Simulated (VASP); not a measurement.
# Te3W2Se (an interface model) in VASP: single point with PBEsol+D3(BJ)

Aim: the single point of Te3W2Se (an interface model) with PBEsol+D3(BJ).

Program: VASP 6.6.1. These are calculated values, not measurements. Logs are shortened: lines on timing, memory, paths and dates and some standing lists are left out, and cuts for length are marked.

**1. The cell of the first run**

The cell holds layers of an interface, 6 atoms: a = 3.450 Å, b = 3.450 Å, c = 25.320 Å, α = 90.00°, β = 90.00°, γ = 120.00°.

**2. Single point, PBEsol+D3(BJ)**

File INCAR:

```
SYSTEM = Te3W2Se
  PREC = Accurate
  ENCUT = 400
  EDIFF = 1E-6
  ISMEAR = 0
  SIGMA = 0.04
  LREAL = .FALSE.
  LASPH = .TRUE.
  NELM = 120
  ALGO = Normal
  ISIF = 2
  LWAVE = .FALSE.
  LCHARG = .FALSE.
  LDIPOL = .TRUE.
  IDIPOL = 3
  DIPOL = 0.5 0.5 0.501
  GGA = PS
  IVDW = 12
  NBANDS = 35
  GGA_COMPAT = .FALSE.
  NELMDL = -8
```

File KPOINTS:

```
Automatic mesh
0
G
  12 12 1
  0 0 0
```

File POSCAR:

```
Te3W2Se
1.0
    3.4500125754      0.0000000000      0.0000000000
   -1.7250062877      2.9877985336      0.0000000000
    0.0000000000      0.0000000000     25.3200000000
Te W Se
3 2 1
Direct
    0.6666666667      0.3333333333      0.3023061857
    0.6666666667      0.3333333333      0.4462453670
    0.3333333333      0.6666666667      0.6971145892
    0.3333333333      0.6666666667      0.3742449946
    0.6666666667      0.3333333333      0.6248001804
    0.3333333333      0.6666666667      0.5620027430
```

Potentials or basis: VASP PAW PBE potentials, release 64 (Te, W_sv, Se).

On the command line:

```bash
> cat potpaw_PBE.64/Te/POTCAR potpaw_PBE.64/W_sv/POTCAR potpaw_PBE.64/Se/POTCAR > POTCAR
> mpirun -np 1 vasp_std > vasp.out
```

OUTCAR:

```text
SYSTEM = Te3W2Se
   PREC = Accurate
   ENCUT = 400
   EDIFF = 1E-6
   ISMEAR = 0
   LREAL = .FALSE.
   LASPH = .TRUE.
   NELM = 120
   ISIF = 2
   GGA = PS
   IVDW = 12
   NELMDL = -8
 IVDW          = 12

 ion  position               nearest neighbor table
   1  0.667  0.333  0.302-   4 2.70   4 2.70   4 2.70   2 3.64
   2  0.667  0.333  0.446-   4 2.70   4 2.70   4 2.70   1 3.64
   3  0.333  0.667  0.697-   5 2.71   5 2.71   5 2.71
   4  0.333  0.667  0.374-   1 2.70   1 2.70   1 2.70   2 2.70   2 2.70   2 2.70
   5  0.667  0.333  0.625-   6 2.55   6 2.55   6 2.55   3 2.71   3 2.71   3 2.71
   6  0.333  0.667  0.562-   5 2.55   5 2.55   5 2.55

  LATTYP: Found a hexagonal cell.
 ALAT       =     3.4500125754
 C/A-ratio  =     7.3391036834

  Lattice vectors:

 A1 = (   3.4500125754,   0.0000000000,   0.0000000000)
 A2 = (  -1.7250062877,   2.9877985336,   0.0000000000)
 A3 = (   0.0000000000,   0.0000000000,  25.3200000000)

Analysis of symmetry for initial positions (statically):
=====================================================================
 Subroutine PRICEL returns:
 Original cell was already a primitive cell.

 Routine SETGRP: Setting up the symmetry group for a
 hexagonal supercell.

 Subroutine GETGRP returns: Found  6 space group operations
 (whereof  6 operations were pure point group operations)
 out of a pool of 24 trial point group operations.

The static configuration has the point symmetry C_3v.

Analysis of symmetry for dynamics (positions and initial velocities):
=====================================================================
 Subroutine PRICEL returns:
 Original cell was already a primitive cell.

 Routine SETGRP: Setting up the symmetry group for a
 hexagonal supercell.

 Subroutine GETGRP returns: Found  6 space group operations
 (whereof  6 operations were pure point group operations)
 out of a pool of 24 trial point group operations.

The dynamic configuration has the point symmetry C_3v.

 Subroutine INISYM returns: Found  6 space group operations
 (whereof  6 operations are pure point group operations),
 and found     1 'primitive' translations

----------------------------------------------------------------------------------------

                                     Primitive cell

  volume of cell :     260.9971

  direct lattice vectors                    reciprocal lattice vectors
     3.450012575  0.000000000  0.000000000     0.289854016  0.167347294  0.000000000
    -1.725006288  2.987798534  0.000000000     0.000000000  0.334694588  0.000000000
     0.000000000  0.000000000 25.320000000     0.000000000  0.000000000  0.039494471

  length of vectors
     3.450012575  3.450012575 25.320000000     0.334694588  0.334694588  0.039494471

  position of ions in fractional coordinates (direct lattice)
     0.666666667  0.333333333  0.302306186
     0.666666667  0.333333333  0.446245367
     0.333333333  0.666666667  0.697114589
     0.333333333  0.666666667  0.374244995
     0.666666667  0.333333333  0.624800180
     0.333333333  0.666666667  0.562002743

  ion indices of the primitive-cell ions
   primitive index   ion index
                 1           1
                 2           2
                 3           3
                 4           4
                 5           5
                 6           6

----------------------------------------------------------------------------------------

 KPOINTS: Automatic mesh

Automatic generation of k-mesh.
 Grid dimensions read from file:
 generate k-points for:   12   12    1

 Generating k-lattice:

  Cartesian coordinates                     Fractional coordinates (reciprocal lattice)
     0.024154501  0.013945608  0.000000000     0.083333333  0.000000000  0.000000000
     0.000000000  0.027891216  0.000000000     0.000000000  0.083333333  0.000000000
     0.000000000  0.000000000  0.039494471     0.000000000  0.000000000  1.000000000

  Length of vectors
     0.027891216  0.027891216  0.039494471

  Shift w.r.t. Gamma in fractional coordinates (k-lattice)
     0.000000000  0.000000000  0.000000000

 Subroutine IBZKPT returns following result:
 ===========================================

 Found     19 irreducible k-points:

 Following reciprocal coordinates:
            Coordinates               Weight
  0.000000  0.000000  0.000000      1.000000
  0.083333 -0.000000  0.000000      6.000000
  0.166667  0.000000  0.000000      6.000000
  0.250000 -0.000000  0.000000      6.000000
  0.333333 -0.000000  0.000000      6.000000
  0.416667 -0.000000  0.000000      6.000000
[... 11 lines left out ...]
  0.333333  0.250000  0.000000     12.000000
  0.333333  0.333333  0.000000      2.000000
   k-points           NKPTS =     19   k-points in BZ     NKDIM =     19   number of bands    NBANDS=     35
   number of dos      NEDOS =    301   number of ions     NIONS =      6
   total plane-waves  NPLWV =  96768
   dimension x,y,z NGX =    24 NGY =   24 NGZ =  168
   dimension x,y,z NGXF=    48 NGYF=   48 NGZF=  336
   ions per type =               3   2   1
   NGX,Y,Z   is equivalent  to a cutoff of  11.56, 11.56, 11.03 a.u.
   NGXF,Y,Z  is equivalent  to a cutoff of  23.13, 23.13, 22.06 a.u.
 SYSTEM =  Te3W2Se
   PREC   = accura    normal or accurate (medium, high low for compatibility)
   ISTART =      0    job   : 0-new  1-cont  2-samecut
   ICHARG =      2    charge: 1-file 2-atom 10-const
   ISPIN  =      1    spin polarized calculation?
   LNONCOLLINEAR =      F non collinear calculations
   LSORBIT =      F    spin-orbit coupling
   LASPH  =      T    aspherical Exc in radial PAW
   ENCUT  =  400.0 eV  29.40 Ry    5.42 a.u.   5.63  5.63 41.29*2*pi/ulx,y,z
   NELM   =    120;   NELMIN=  2; NELMDL= -8     # of ELM steps
   EDIFF  = 0.1E-05   stopping-criterion for ELM
   LREAL  =      F    real-space projection
   EDIFFG = 0.1E-04   stopping-criterion for IOM
   NSW    =      0    number of steps for IOM
   IBRION =     -1    ionic relax: 0-MD 1-quasi-New 2-CG
   NFREE  =      0    steps in history (QN), initial steepest desc. (CG)
   ISIF   =      2    stress and relaxation
   ISYM   =      2    0-nonsym 1-usesym 2-fastsym
   POTIM  = 0.5000    time-step for ionic-motion
   TEBEG  =    0.0;   TEEND  =   0.0 temperature during run
   PSTRESS=    0.0 pullay stress
   NELECT =      52.0000    total number of electrons
   NUPDOWN=      -1.0000    fix difference up-down
   EMIN   =  10.00;   EMAX   =-10.00  energy-range for DOS
   EFERMI =   0.00;   METHOD = LEGACY
   ISMEAR =     0;   SIGMA  =   0.04  broadening in eV -4-tet -1-fermi 0-gaus
   EFERMI_NEDOS =   21; number of points for ismear=-14 and -15
   IALGO  =     38    algorithm
   IMIX   =      4    mixing-type and parameters
     AMIX     =   0.40;   BMIX     =  1.00
     AMIX_MAG =   1.60;   BMIX_MAG =  1.00
  volume/ion in A,a.u.               =      43.50       293.55
  Fermi-wavevector in a.u.,A,eV,Ry     =   0.956160  1.806881 12.439025  0.914243
  Thomas-Fermi vector in A             =   2.085063
   LORBIT       =      0    0 simple, 1 ext, 2 COOP (PROOUT), +10 PAW based schemes
   GGA     = PS    functional components
   LHFCALC =     F    Hartree Fock is set to
   AEXX    =    0.0000 exact exchange contribution
   IVDW    =    12    specifies the selected vdW correction
   LEPSILON=     F    determine dielectric tensor
   LRPA    =     F    only Hartree local field effects (RPA)
 non-spin polarized calculation
 Gauss-broadening in eV      SIGMA  =   0.04
  energy-cutoff  :      400.00
  volume of cell :      261.00
 maximum number of plane-waves:      4787
 NGX is ok and might be reduce to    24
   NGX = 11   NGY = 11   NGZ = 83

 number of electron      51.9999991 magnetization

 dipolmoment           0.000000      0.000000     -0.030409 electrons x Angstroem

 Free energy of the ion-electron system (eV)
  ---------------------------------------------------
  ext. energy  EPLUGINS =         0.00000000
  ---------------------------------------------------
  free energy    TOTEN  =       -43.06977850 eV

  energy without entropy =      -43.06977850  energy(sigma->0) =      -43.06977850

 E-fermi :   2.6066     XC(G=0):  -6.1832

 val. band max:        2.3983838621   @ k =   0.0000   0.0000   0.0000
 cond. band min:       2.8078988039   @ k =   0.3333   0.3333   0.0000
 fundamental gap:      0.4095149418
 Fermi energy:         2.6065593503

 k-point     1 :       0.0000    0.0000    0.0000
  band No.  band energies     occupation
      1     -72.2985      2.00000
      2     -71.6200      2.00000
      3     -36.5132      2.00000
      4     -36.4616      2.00000
      5     -36.4616      2.00000
      6     -35.8943      2.00000
[... 27 lines left out ...]
     34       5.8631      0.00000
     35       5.8631      0.00000

 k-point     2 :       0.0833   -0.0000    0.0000
  band No.  band energies     occupation
      1     -72.2981      2.00000
      2     -71.6196      2.00000
      3     -36.5113      2.00000
      4     -36.4711      2.00000
      5     -36.4639      2.00000
      6     -35.8923      2.00000
[... 27 lines left out ...]
     34       5.6889      0.00000
     35       5.9225      0.00000

 k-point     3 :       0.1667    0.0000    0.0000
  band No.  band energies     occupation
      1     -72.2972      2.00000
      2     -71.6187      2.00000
      3     -36.5062      2.00000
      4     -36.4970      2.00000
      5     -36.4700      2.00000
      6     -35.8871      2.00000
[... 27 lines left out ...]
     34       5.9415      0.00000
     35       6.2904      0.00000
[... 533 lines left out ...]
 k-point    18 :       0.3333    0.2500    0.0000
  band No.  band energies     occupation
      1     -72.2929      2.00000
      2     -71.6144      2.00000
      3     -36.5781      2.00000
      4     -36.5350      2.00000
      5     -36.4826      2.00000
      6     -35.8966      2.00000
[... 27 lines left out ...]
     34       6.3711      0.00000
     35       6.6734      0.00000

 k-point    19 :       0.3333    0.3333    0.0000
  band No.  band energies     occupation
      1     -72.2927      2.00000
      2     -71.6142      2.00000
      3     -36.5680      2.00000
      4     -36.5509      2.00000
      5     -36.4816      2.00000
      6     -35.8860      2.00000
[... 27 lines left out ...]
     34       6.4408      0.00000
     35       6.8340      0.00000

------------------------ aborting loop because EDIFF is reached ----------------------------------------

 vacuum level on the upper side and lower side of the slab       (xc-potential included)        -0.443         0.085

 Edisp (eV)   -2.57973

 E8    (eV) :    -1.8123

  FORCE on cell =-STRESS in cart. coord.  units (eV):
  Direction    XX          YY          ZZ          XY          YZ          ZX
  --------------------------------------------------------------------------------------
  -------------------------------------------------------------------------------------
  Total      -2.57411    -2.57411     0.23204     0.00000    -0.00000     0.00000
  in kB     -15.80166   -15.80166     1.42439     0.00000    -0.00000     0.00000
  external pressure =      -10.06 kB  Pullay stress =        0.00 kB

 VOLUME and BASIS-vectors are now :
 -----------------------------------------------------------------------------
  energy-cutoff  :      400.00
  volume of cell :      261.00
      direct lattice vectors                 reciprocal lattice vectors
     3.450012575  0.000000000  0.000000000     0.289854016  0.167347294  0.000000000
    -1.725006288  2.987798534  0.000000000     0.000000000  0.334694588  0.000000000
     0.000000000  0.000000000 25.320000000     0.000000000  0.000000000  0.039494471

 POSITION                                       TOTAL-FORCE (eV/Angst)
 -----------------------------------------------------------------------------------
      1.72501      0.99593      7.65439        -0.000000     -0.000000     -0.039648
      1.72501      0.99593     11.29893         0.000000     -0.000000      0.039780
     -0.00000      1.99187     17.65094        -0.000000      0.000000      0.041210
     -0.00000      1.99187      9.47588        -0.000000     -0.000000     -0.000294
      1.72501      0.99593     15.81994         0.000000     -0.000000      0.011269
     -0.00000      1.99187     14.22991        -0.000000      0.000000     -0.052317
 -----------------------------------------------------------------------------------
    total drift:                               -0.000000     -0.000000     -0.000613

  FREE ENERGIE OF THE ION-ELECTRON SYSTEM (eV)
  ---------------------------------------------------
  free  energy   TOTEN  =       -45.6495090995 eV

  energy  without entropy=      -45.6495090995  energy(sigma->0) =      -45.64950910

 vacuum level on the upper side and lower side of the slab         6.194         6.736
```

It took 5.1 min on 1 thread of Intel Xeon (Emerald Rapids), shared host; peak memory 0.36 GiB.

Results:

| Quantity | Value |
| --- | --- |
| Free energy | -45.6495 eV |
| Largest force | 0.052 eV/Å |
| Band gap on the k mesh | 0.41 eV (least direct gap 0.68 eV) |
| Dispersion energy per atom | -0.430 eV |

Forces on the atoms (eV/Å):
```
Te   0.000  0.000 -0.040
Te   0.000  0.000  0.040
Te   0.000  0.000  0.041
W    0.000  0.000  0.000
W    0.000  0.000  0.011
Se   0.000  0.000 -0.052
```

Caveat: the PAW data sets were made with another functional, which shifts forces and pressure a little; spin-orbit coupling is left out, which moves the levels of the heavy elements.
